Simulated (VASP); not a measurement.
# CoPdO2 (R-3m) in VASP: a series of runs, part 2 of 2

VASP 6.6.1. The steps go on from the part before.

## (4) Single point, LDA, collinear spin, ferromagnetic start (10.58 Å³/atom)

The input, INCAR:

```
ALGO = Normal
EDIFF = 1E-7
ENCUT = 520
ISIF = 2
ISMEAR = -1
ISPIN = 2
LASPH = True
LCHARG = False
LMAXMIX = 4
LORBIT = 11
LREAL = False
LWAVE = False
MAGMOM = 0 2 0 0
NBANDS = 28
NELM = 150
PREC = Accurate
SIGMA = 0.05
```

The input, KPOINTS:

```
k-points
0
Gamma
  11 11 11
```

The input, POSCAR:

```
CoPdO2
1.0
    1.4316899074      0.8265865534      5.9577715763
   -1.4316899074      0.8265865534      5.9577715763
    0.0000000000     -1.6531731068      5.9577715763
Pd Co O
1 1 2
Direct
    0.0000000000      0.0000000000      0.0000000000
    0.5000000000      0.5000000000      0.5000000000
    0.1124760000      0.1124760000      0.1124760000
    0.8875240000      0.8875240000      0.8875240000
```

Potentials or basis: VASP PAW LDA potentials, release 64 (Pd, Co, O).

The run is started by

```bash
$ cat potpaw_LDA.64/Pd/POTCAR potpaw_LDA.64/Co/POTCAR potpaw_LDA.64/O/POTCAR > POTCAR
$ mpirun -np 1 vasp_std > vasp.out
```

OUTCAR:

```text
EDIFF = 1E-7
   ENCUT = 520
   ISIF = 2
   ISMEAR = -1
   ISPIN = 2
   LASPH = True
   LORBIT = 11
   LREAL = False
   NELM = 150
   PREC = Accurate

 ion  position               nearest neighbor table
   1  0.000  0.000  0.000-   3 2.01   4 2.01
   2  0.500  0.500  0.500-   3 1.92   4 1.92   3 1.92   3 1.92   4 1.92   4 1.92
   3  0.112  0.112  0.112-   2 1.92   2 1.92   2 1.92   1 2.01
   4  0.888  0.888  0.888-   2 1.92   2 1.92   2 1.92   1 2.01

  LATTYP: Found a trigonal (rhomboedric) cell.
 ALAT       =     6.1828814865
 COS(alpha) =     0.8927626487

  Lattice vectors:

 A1 = (   1.4316899074,   0.8265865534,   5.9577715763)
 A2 = (  -1.4316899074,   0.8265865534,   5.9577715763)
 A3 = (   0.0000000000,  -1.6531731068,   5.9577715763)

Analysis of symmetry for initial positions (statically):
=====================================================================
 Subroutine PRICEL returns:
 Original cell was already a primitive cell.

 Routine SETGRP: Setting up the symmetry group for a
 trigonal (rhombohedral) supercell.

 Subroutine GETGRP returns: Found 12 space group operations
 (whereof 12 operations were pure point group operations)
 out of a pool of 12 trial point group operations.

The static configuration has the point symmetry D_3d.

Analysis of symmetry for dynamics (positions and initial velocities):
=====================================================================
 Subroutine PRICEL returns:
 Original cell was already a primitive cell.

 Routine SETGRP: Setting up the symmetry group for a
 trigonal (rhombohedral) supercell.

 Subroutine GETGRP returns: Found 12 space group operations
 (whereof 12 operations were pure point group operations)
 out of a pool of 12 trial point group operations.

The dynamic configuration has the point symmetry D_3d.

Analysis of structural, dynamic, and magnetic symmetry:
=====================================================================
 Subroutine PRICEL returns:
 Original cell was already a primitive cell.

 Routine SETGRP: Setting up the symmetry group for a
 trigonal (rhombohedral) supercell.

 Subroutine GETGRP returns: Found 12 space group operations
 (whereof 12 operations were pure point group operations)
 out of a pool of 12 trial point group operations.

The overall configuration has the point symmetry D_3d.

 Subroutine INISYM returns: Found 12 space group operations
 (whereof 12 operations are pure point group operations),
 and found     1 'primitive' translations

----------------------------------------------------------------------------------------

                                     Primitive cell

  volume of cell :      42.3031

  direct lattice vectors                    reciprocal lattice vectors
     1.431689907  0.826586553  5.957771576     0.349237637  0.201632444  0.055949331
    -1.431689907  0.826586553  5.957771576    -0.349237637  0.201632444  0.055949331
     0.000000000 -1.653173107  5.957771576     0.000000000 -0.403264887  0.055949331

  length of vectors
     6.182881487  6.182881487  6.182881487     0.407127618  0.407127618  0.407127618

  position of ions in fractional coordinates (direct lattice)
[... 81 lines left out ...]
   ENCUT  =  520.0 eV  38.22 Ry    6.18 a.u.  11.50 11.50 11.50*2*pi/ulx,y,z
   NELM   =    150;   NELMIN=  2; NELMDL= -5     # of ELM steps
   EDIFF  = 0.1E-06   stopping-criterion for ELM
   LREAL  =      F    real-space projection
   EDIFFG = 0.1E-05   stopping-criterion for IOM
   NSW    =      0    number of steps for IOM
   IBRION =     -1    ionic relax: 0-MD 1-quasi-New 2-CG
   NFREE  =      0    steps in history (QN), initial steepest desc. (CG)
   ISIF   =      2    stress and relaxation
   ISYM   =      2    0-nonsym 1-usesym 2-fastsym
   POTIM  = 0.5000    time-step for ionic-motion
   TEBEG  =    0.0;   TEEND  =   0.0 temperature during run
   PSTRESS=    0.0 pullay stress
   NELECT =      31.0000    total number of electrons
   NUPDOWN=      -1.0000    fix difference up-down
   EMIN   =  10.00;   EMAX   =-10.00  energy-range for DOS
   EFERMI =   0.00;   METHOD = LEGACY
   ISMEAR =    -1;   SIGMA  =   0.05  broadening in eV -4-tet -1-fermi 0-gaus
   EFERMI_NEDOS =   21; number of points for ismear=-14 and -15
   IALGO  =     38    algorithm
   IMIX   =      4    mixing-type and parameters
     AMIX     =   0.40;   BMIX     =  1.00
     AMIX_MAG =   1.60;   BMIX_MAG =  1.00
  volume/ion in A,a.u.               =      10.58        71.37
  Fermi-wavevector in a.u.,A,eV,Ry     =   1.475949  2.789139 29.639266  2.178425
  Thomas-Fermi vector in A             =   2.590535
   LORBIT       =     11    0 simple, 1 ext, 2 COOP (PROOUT), +10 PAW based schemes
   GGA     = CA    functional components
   LHFCALC =     F    Hartree Fock is set to
   AEXX    =    0.0000 exact exchange contribution
   IVDW    =     0    specifies the selected vdW correction
   LEPSILON=     F    determine dielectric tensor
   LRPA    =     F    only Hartree local field effects (RPA)
 spin polarized calculation
  energy-cutoff  :      520.00
  volume of cell :       42.30
 maximum number of plane-waves:      1168
 NGX is ok and might be reduce to    48

 number of electron      30.9999999 magnetization       0.0008286

 number of electron      30.9999999 magnetization      -0.0000067

 Free energy of the ion-electron system (eV)
  ---------------------------------------------------
  ext. energy  EPLUGINS =         0.00000000
  ---------------------------------------------------
  free energy    TOTEN  =       -29.71730852 eV

  energy without entropy =      -29.71393351  energy(sigma->0) =      -29.71562102

 E-fermi :   7.0654     XC(G=0): -12.7956

 val. band max:        6.9393543308   @ k =  -0.1818   0.1818   0.0000
 cond. band min:       7.2141369122   @ k =   0.4545   0.4545  -0.0000
 fundamental gap:      0.2747825815
 Fermi energy:         7.0653682340

 spin component 1

 k-point     1 :       0.0000    0.0000    0.0000
  band No.  band energies     occupation
      1     -13.3446      1.00000
      2     -11.4591      1.00000
      3      -1.2573      1.00000
      4       1.1717      1.00000
      5       1.1717      1.00000
      6       2.2086      1.00000
[... 709 lines left out ...]
     26      24.7943      0.00000
     27      25.4334      0.00000

 [... further k-points ...]

 spin component 2

 k-point     1 :       0.0000    0.0000    0.0000
  band No.  band energies     occupation
      1     -13.3446      1.00000
      2     -11.4591      1.00000
      3      -1.2573      1.00000
      4       1.1717      1.00000
      5       1.1717      1.00000
      6       2.2086      1.00000
[... 709 lines left out ...]
     26      24.7943      0.00000
     27      25.4334      0.00000

 [... further k-points ...]

 [bands above 27 left out]

------------------------ aborting loop because EDIFF is reached ----------------------------------------

  FORCE on cell =-STRESS in cart. coord.  units (eV):
  Direction    XX          YY          ZZ          XY          YZ          ZX
  --------------------------------------------------------------------------------------
  -------------------------------------------------------------------------------------
  Total       -4.2705660     -4.2705660     -5.2219728      0.0000000      0.0000000      0.0000000
  in kB     -161.7423022   -161.7423021   -197.7756343      0.0000000      0.0000000      0.0000000
  external PRESSURE =    -173.7534129 kB  Pullay stress =       0.0000000 kB

 VOLUME and BASIS-vectors are now :
 -----------------------------------------------------------------------------
  energy-cutoff  :      520.00
  volume of cell :       42.30
      direct lattice vectors                 reciprocal lattice vectors
     1.431689907  0.826586553  5.957771576     0.349237637  0.201632444  0.055949331
    -1.431689907  0.826586553  5.957771576    -0.349237637  0.201632444  0.055949331
     0.000000000 -1.653173107  5.957771576     0.000000000 -0.403264887  0.055949331

 POSITION                                       TOTAL-FORCE (eV/Angst)
 -----------------------------------------------------------------------------------
      0.00000      0.00000      0.00000        -0.000000     -0.000000     -0.000000
      0.00000      0.00000      8.93666         0.000000     -0.000000     -0.000000
      0.00000      0.00000      2.01032        -0.000000     -0.000000      0.290900
      0.00000      0.00000     15.86300        -0.000000      0.000000     -0.290900
 -----------------------------------------------------------------------------------
    total drift:                                0.000000      0.000000     -0.000000

  FREE ENERGIE OF THE ION-ELECTRON SYSTEM (eV)
  ---------------------------------------------------
  free  energy   TOTEN  =       -29.7173085224 eV

  energy  without entropy=      -29.7139335114  energy(sigma->0) =      -29.71562102

 total charge

# of ion       s       p       d       tot
------------------------------------------
    1        0.469   0.453   8.427   9.349
    2        0.423   0.640   7.329   8.391
    3        1.547   3.401   0.000   4.947
    4        1.547   3.401   0.000   4.947
--------------------------------------------------
tot          3.985   7.893  15.756  27.634

 magnetization (x)

# of ion       s       p       d       tot
------------------------------------------
    1        0.000   0.000   0.000   0.000
    2       -0.000  -0.000  -0.000  -0.000
    3        0.000   0.000   0.000   0.000
    4        0.000   0.000   0.000   0.000
--------------------------------------------------
tot          0.000   0.000  -0.000   0.000
```

OSZICAR:

```text
N       E                     dE             d eps       ncg     rms          rms(c)
DAV:   1     0.237744855329E+03    0.23774E+03   -0.14274E+04 16456   0.121E+03
[... 12 lines left out ...]
DAV:  14    -0.297173190756E+02    0.54017E-04   -0.13269E-04 24184   0.918E-02    0.770E-02
DAV:  15    -0.297173214336E+02   -0.23580E-05   -0.48503E-05 24148   0.111E-01    0.486E-02
DAV:  16    -0.297173100980E+02    0.11336E-04   -0.94833E-06 23072   0.453E-02    0.198E-02
DAV:  17    -0.297173095133E+02    0.58474E-06   -0.26169E-06 20788   0.140E-02    0.116E-02
DAV:  18    -0.297173086972E+02    0.81602E-06   -0.39657E-07 17128   0.133E-02    0.574E-03
DAV:  19    -0.297173085385E+02    0.15874E-06   -0.31757E-07 17768   0.715E-03    0.225E-03
DAV:  20    -0.297173085224E+02    0.16044E-07   -0.54640E-08 10008   0.225E-03
   1 F= -.29717309E+02 E0= -.29715621E+02  d E =-.337501E-02  mag=     0.0000
```

stdout:

```text
POSCAR found type information on POSCAR PdCoO
 POSCAR found :  3 types and       4 ions
 scaLAPACK will be used
 LDA part: xc-table for (Slater(with rela. corr.)+CA(PZ))
 , standard interpolation
 POSCAR, INCAR and KPOINTS ok, starting setup
 FFT: planning ... GRIDC
 FFT: planning ... GRID_SOFT
 FFT: planning ... GRID
 WAVECAR not read
 entering main loop
```

Wall time 14 min (1 thread of Intel Xeon 6975P-C (Granite Rapids), shared host); peak memory 0.47 GiB.

Results:

```
Free energy                                           : -29.7173 eV
Pressure                                              : -17.4 GPa
Largest force                                         : 0.291 eV/Å
Net moment                                            : 0.00 μB per cell
Valence electrons inside the program's atomic spheres : Pd 9.35; Co 8.39; O 4.95
```

Forces in eV/Å, atoms in the order of the input:
```
Pd   0.000  0.000  0.000
Co   0.000  0.000  0.000
O    0.000  0.000  0.291
O    0.000  0.000 -0.291
```

Caveat: the cell stands under tension; the moments typed at the start vanished in this run; semilocal functionals often make such compounds metallic where correlation or magnetic order opens a gap, which also shifts bond lengths.
